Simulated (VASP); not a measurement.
# HfHSeS in VASP: single point with PBE+D3(BJ)

Aim: the single point of HfHSeS with PBE+D3(BJ).

Program: VASP 6.6.1. These are calculated values, not measurements. Logs are shortened: lines on timing, memory, paths and dates and some standing lists are left out, and cuts for length are marked.

### 1 The cell of the first run

The cell holds a slab with vacuum, 4 atoms: a = 3.675 Å, b = 3.675 Å, c = 20.036 Å, α = 90.00°, β = 90.00°, γ = 120.00°.

### 2 Single point, PBE+D3(BJ), collinear spin, ferromagnetic start

INCAR

```
SYSTEM = HfHSeS
  ALGO = Normal
  DIPOL = 0.5 0.5 0.323
  EDIFF = 1E-7
  ENCUT = 520
  GGA = PE
  IDIPOL = 3
  ISIF = 2
  ISMEAR = 0
  ISPIN = 2
  IVDW = 12
  LASPH = .TRUE.
  LCHARG = .TRUE.
  LDIPOL = .TRUE.
  LELF = .TRUE.
  LMAXMIX = 4
  LORBIT = 11
  LREAL = .FALSE.
  LVACPOTAV = .TRUE.
  LVHAR = .TRUE.
  LWAVE = .FALSE.
  MAGMOM = 0 0 0 1
  NBANDS = 24
  NELM = 150
  PREC = Accurate
  SIGMA = 0.05
```

KPOINTS

```
k-points
0
G
  9 9 1
  0 0 0
```

POSCAR

```
HfHSeS
1.0
    3.6754652049      0.0000000000      0.0000000000
   -1.8377326025      3.1830462382      0.0000000000
    0.0000000000      0.0000000000     20.0358552309
Hf S Se H
1 1 1 1
Direct
    0.0000000000      0.0000000000      0.2812299156
    0.3333333333      0.6666666667      0.3511632096
    0.6666666667      0.3333333333      0.1996420893
    0.3333333333      0.6666666667      0.4609663588
```

Potentials or basis: VASP PAW PBE potentials, release 64 (Hf_pv, S, Se, H).

On the command line:

```sh
$ cat potpaw_PBE.64/Hf_pv/POTCAR potpaw_PBE.64/S/POTCAR potpaw_PBE.64/Se/POTCAR potpaw_PBE.64/H/POTCAR > POTCAR
$ mpirun -np 1 vasp_std > vasp.out
```

OUTCAR:

```text
SYSTEM = HfHSeS
   EDIFF = 1E-7
   ENCUT = 520
   GGA = PE
   ISIF = 2
   ISMEAR = 0
   ISPIN = 2
   IVDW = 12
   LASPH = .TRUE.
   LORBIT = 11
   LREAL = .FALSE.
   NELM = 150
   PREC = Accurate
 IVDW          = 12

 ion  position               nearest neighbor table
   1  0.000  0.000  0.281-   2 2.54   2 2.54   2 2.54   3 2.68   3 2.68   3 2.68
   2  0.333  0.667  0.351-   1 2.54   1 2.54   1 2.54
   3  0.667  0.333  0.200-   1 2.68   1 2.68   1 2.68
   4  0.333  0.667  0.461-

  LATTYP: Found a hexagonal cell.
 ALAT       =     3.6754652049
 C/A-ratio  =     5.4512433431

  Lattice vectors:

 A1 = (   3.6754652049,   0.0000000000,   0.0000000000)
 A2 = (  -1.8377326025,   3.1830462382,   0.0000000000)
 A3 = (   0.0000000000,   0.0000000000,  20.0358552309)

Analysis of symmetry for initial positions (statically):
=====================================================================
 Subroutine PRICEL returns:
 Original cell was already a primitive cell.

 Routine SETGRP: Setting up the symmetry group for a
 hexagonal supercell.

 Subroutine GETGRP returns: Found  6 space group operations
 (whereof  6 operations were pure point group operations)
 out of a pool of 24 trial point group operations.

The static configuration has the point symmetry C_3v.

Analysis of symmetry for dynamics (positions and initial velocities):
=====================================================================
 Subroutine PRICEL returns:
 Original cell was already a primitive cell.

 Routine SETGRP: Setting up the symmetry group for a
 hexagonal supercell.

 Subroutine GETGRP returns: Found  6 space group operations
 (whereof  6 operations were pure point group operations)
 out of a pool of 24 trial point group operations.

The dynamic configuration has the point symmetry C_3v.

Analysis of structural, dynamic, and magnetic symmetry:
=====================================================================
 Subroutine PRICEL returns:
 Original cell was already a primitive cell.

 Routine SETGRP: Setting up the symmetry group for a
 hexagonal supercell.

 Subroutine GETGRP returns: Found  6 space group operations
 (whereof  6 operations were pure point group operations)
 out of a pool of 24 trial point group operations.

The overall configuration has the point symmetry C_3v.

 Subroutine INISYM returns: Found  6 space group operations
 (whereof  6 operations are pure point group operations),
 and found     1 'primitive' translations

----------------------------------------------------------------------------------------

                                     Primitive cell

  volume of cell :     234.4030

  direct lattice vectors                    reciprocal lattice vectors
     3.675465205  0.000000000  0.000000000     0.272074403  0.157082230  0.000000000
    -1.837732603  3.183046238  0.000000000     0.000000000  0.314164459  0.000000000
     0.000000000  0.000000000 20.035855231     0.000000000  0.000000000  0.049910522

  length of vectors
     3.675465205  3.675465205 20.035855231     0.314164459  0.314164459  0.049910522

  position of ions in fractional coordinates (direct lattice)
     0.000000000  0.000000000  0.281229916
     0.333333333  0.666666667  0.351163210
     0.666666667  0.333333333  0.199642089
     0.333333333  0.666666667  0.460966359

  ion indices of the primitive-cell ions
   primitive index   ion index
                 1           1
                 2           2
                 3           3
                 4           4

----------------------------------------------------------------------------------------

 KPOINTS: k-points

Automatic generation of k-mesh.
 Grid dimensions read from file:
 generate k-points for:    9    9    1

 Generating k-lattice:

  Cartesian coordinates                     Fractional coordinates (reciprocal lattice)
     0.030230489  0.017453581  0.000000000     0.111111111 -0.000000000  0.000000000
     0.000000000  0.034907162  0.000000000     0.000000000  0.111111111  0.000000000
     0.000000000  0.000000000  0.049910522     0.000000000  0.000000000  1.000000000

  Length of vectors
     0.034907162  0.034907162  0.049910522

  Shift w.r.t. Gamma in fractional coordinates (k-lattice)
     0.000000000  0.000000000  0.000000000

 Subroutine IBZKPT returns following result:
 ===========================================

 Found     12 irreducible k-points:

 Following reciprocal coordinates:
            Coordinates               Weight
  0.000000  0.000000  0.000000      1.000000
  0.111111 -0.000000  0.000000      6.000000
  0.222222  0.000000  0.000000      6.000000
  0.333333  0.000000  0.000000      6.000000
  0.444444  0.000000  0.000000      6.000000
  0.111111  0.111111  0.000000      6.000000
  0.222222  0.111111  0.000000     12.000000
  0.333333  0.111111  0.000000     12.000000
  0.444444  0.111111  0.000000      6.000000
  0.222222  0.222222  0.000000      6.000000
  0.333333  0.222222  0.000000     12.000000
  0.333333  0.333333  0.000000      2.000000
   k-points           NKPTS =     12   k-points in BZ     NKDIM =     12   number of bands    NBANDS=     24
   number of dos      NEDOS =    301   number of ions     NIONS =      4
   total plane-waves  NPLWV = 117600
   dimension x,y,z NGX =    28 NGY =   28 NGZ =  150
   dimension x,y,z NGXF=    56 NGYF=   56 NGZF=  300
   ions per type =               1   1   1   1
   NGX,Y,Z   is equivalent  to a cutoff of  12.66, 12.66, 12.45 a.u.
   NGXF,Y,Z  is equivalent  to a cutoff of  25.33, 25.33, 24.89 a.u.
 SYSTEM =  HfHSeS
   PREC   = accura    normal or accurate (medium, high low for compatibility)
   ISTART =      0    job   : 0-new  1-cont  2-samecut
   ICHARG =      2    charge: 1-file 2-atom 10-const
   ISPIN  =      2    spin polarized calculation?
   LNONCOLLINEAR =      F non collinear calculations
   LSORBIT =      F    spin-orbit coupling
   LASPH  =      T    aspherical Exc in radial PAW
   ENCUT  =  520.0 eV  38.22 Ry    6.18 a.u.   6.83  6.83 37.25*2*pi/ulx,y,z
   NELM   =    150;   NELMIN=  2; NELMDL= -5     # of ELM steps
   EDIFF  = 0.1E-06   stopping-criterion for ELM
   LREAL  =      F    real-space projection
   EDIFFG = 0.1E-05   stopping-criterion for IOM
   NSW    =      0    number of steps for IOM
   IBRION =     -1    ionic relax: 0-MD 1-quasi-New 2-CG
   NFREE  =      0    steps in history (QN), initial steepest desc. (CG)
   ISIF   =      2    stress and relaxation
   ISYM   =      2    0-nonsym 1-usesym 2-fastsym
   POTIM  = 0.5000    time-step for ionic-motion
   TEBEG  =    0.0;   TEEND  =   0.0 temperature during run
   PSTRESS=    0.0 pullay stress
   NELECT =      23.0000    total number of electrons
   NUPDOWN=      -1.0000    fix difference up-down
   EMIN   =  10.00;   EMAX   =-10.00  energy-range for DOS
   EFERMI =   0.00;   METHOD = LEGACY
   ISMEAR =     0;   SIGMA  =   0.05  broadening in eV -4-tet -1-fermi 0-gaus
   EFERMI_NEDOS =   21; number of points for ismear=-14 and -15
   IALGO  =     38    algorithm
   IMIX   =      4    mixing-type and parameters
     AMIX     =   0.40;   BMIX     =  1.00
     AMIX_MAG =   1.60;   BMIX_MAG =  1.00
  volume/ion in A,a.u.               =      58.60       395.46
  Fermi-wavevector in a.u.,A,eV,Ry     =   0.755086  1.426906  7.757427  0.570155
  Thomas-Fermi vector in A             =   1.852900
   LORBIT       =     11    0 simple, 1 ext, 2 COOP (PROOUT), +10 PAW based schemes
   GGA     = PE    functional components
   LHFCALC =     F    Hartree Fock is set to
   AEXX    =    0.0000 exact exchange contribution
   IVDW    =    12    specifies the selected vdW correction
   LEPSILON=     F    determine dielectric tensor
   LRPA    =     F    only Hartree local field effects (RPA)
 spin polarized calculation
 Gauss-broadening in eV      SIGMA  =   0.05
  energy-cutoff  :      520.00
  volume of cell :      234.40
 maximum number of plane-waves:      6340
 NGX is ok and might be reduce to    28
   NGX = 13   NGY = 13   NGZ = 75

 dipolmoment           0.000000      0.000000     -0.001128 electrons x Angstroem

 number of electron      22.9999999 magnetization       1.0000000

 dipolmoment           0.000000      0.000000      0.013539 electrons x Angstroem

 Free energy of the ion-electron system (eV)
  ---------------------------------------------------
  ext. energy  EPLUGINS =         0.00000000
  ---------------------------------------------------
  free energy    TOTEN  =       -23.07239029 eV

  energy without entropy =      -23.07239029  energy(sigma->0) =      -23.07239029

 E-fermi :  -2.6532     XC(G=0):  -3.6964

 val. band max:       -2.9774175557   @ k =   0.0000   0.0000   0.0000
 cond. band min:      -2.3461428483   @ k =   0.4444   0.0000   0.0000
 fundamental gap:      0.6312747075
 Fermi energy:        -2.6531526084

 spin component 1

 k-point     1 :       0.0000    0.0000    0.0000
  band No.  band energies     occupation
      1     -34.0398      1.00000
      2     -33.9634      1.00000
      3     -33.9634      1.00000
      4     -16.3608      1.00000
      5     -15.1126      1.00000
      6      -7.9893      1.00000
[... 301 lines left out ...]
     22       6.0666      0.00000
     23       6.5381      0.00000
 Fermi energy:        -2.6531526084

 spin component 2

 k-point     1 :       0.0000    0.0000    0.0000
  band No.  band energies     occupation
      1     -33.9830      1.00000
      2     -33.9088      1.00000
      3     -33.9088      1.00000
      4     -16.3136      1.00000
      5     -15.0817      1.00000
      6      -7.6900      1.00000
[... 301 lines left out ...]
     22       6.5926      0.00000
     23       6.6542      0.00000
 [bands above 23 left out]

------------------------ aborting loop because EDIFF is reached ----------------------------------------

 Edisp (eV)   -0.79556

 E8    (eV) :    -0.3619

  FORCE on cell =-STRESS in cart. coord.  units (eV):
  Direction    XX          YY          ZZ          XY          YZ          ZX
  --------------------------------------------------------------------------------------
  -------------------------------------------------------------------------------------
  Total      -0.28949    -0.28949    -0.82661     0.00000     0.00000     0.00000
  in kB      -1.97868    -1.97868    -5.64998     0.00000     0.00000     0.00000
  external pressure =       -3.20 kB  Pullay stress =        0.00 kB

 VOLUME and BASIS-vectors are now :
 -----------------------------------------------------------------------------
  energy-cutoff  :      520.00
  volume of cell :      234.40
      direct lattice vectors                 reciprocal lattice vectors
     3.675465205  0.000000000  0.000000000     0.272074403  0.157082230  0.000000000
    -1.837732603  3.183046238  0.000000000     0.000000000  0.314164459  0.000000000
     0.000000000  0.000000000 20.035855231     0.000000000  0.000000000  0.049910522

 POSITION                                       TOTAL-FORCE (eV/Angst)
 -----------------------------------------------------------------------------------
      0.00000      0.00000      5.63468         0.000000     -0.000000     -0.188414
     -0.00000      2.12203      7.03586        -0.000000      0.000000      0.351425
      1.83773      1.06102      4.00000        -0.000000      0.000000      0.134457
     -0.00000      2.12203      9.23586         0.000000     -0.000000     -0.297467
 -----------------------------------------------------------------------------------
    total drift:                                0.000000     -0.000000     -0.000143

  FREE ENERGIE OF THE ION-ELECTRON SYSTEM (eV)
  ---------------------------------------------------
  free  energy   TOTEN  =       -23.8679456782 eV

  energy  without entropy=      -23.8679456782  energy(sigma->0) =      -23.86794568

 vacuum level on the upper side and lower side of the slab         2.993         2.784

 total charge

# of ion       s       p       d       tot
------------------------------------------
    1        0.306   6.490   1.452   8.248
    2        1.341   2.414   0.000   3.755
    3        1.463   2.407   0.031   3.900
    4        0.384   0.002   0.000   0.386
--------------------------------------------------
tot          3.493  11.313   1.482  16.288

 magnetization (x)

# of ion       s       p       d       tot
------------------------------------------
    1        0.002   0.004   0.089   0.095
    2        0.014  -0.005   0.000   0.009
    3        0.001   0.019   0.001   0.022
    4        0.322   0.000   0.000   0.322
--------------------------------------------------
tot          0.339   0.018   0.090   0.447
```

Run time: 4.5 min. Hardware: 1 thread of Intel Xeon Platinum 8259CL at 2.50GHz (Skylake/Cascade Lake), shared host; peak memory 0.51 GiB.

What came out:

* Free energy: -23.8679 eV
* Largest force: 0.351 eV/Å
* Band gap on the k mesh: 0.63 eV, indirect (least direct gap 1.08 eV)
* Net moment: 1.00 μB per cell
* Site moments: Hf +0.10; S +0.01; Se +0.02; H +0.32 μB
* Valence electrons inside the program's atomic spheres: Hf 8.25; S 3.75; Se 3.90; H 0.39
* Dispersion energy per atom: -0.199 eV

Forces on the atoms (eV/Å):
```
Hf   0.000  0.000 -0.188
S    0.000  0.000  0.351
Se   0.000  0.000  0.134
H    0.000  0.000 -0.297
```

Caveat: spin-orbit coupling is left out, which moves the levels of the heavy elements.
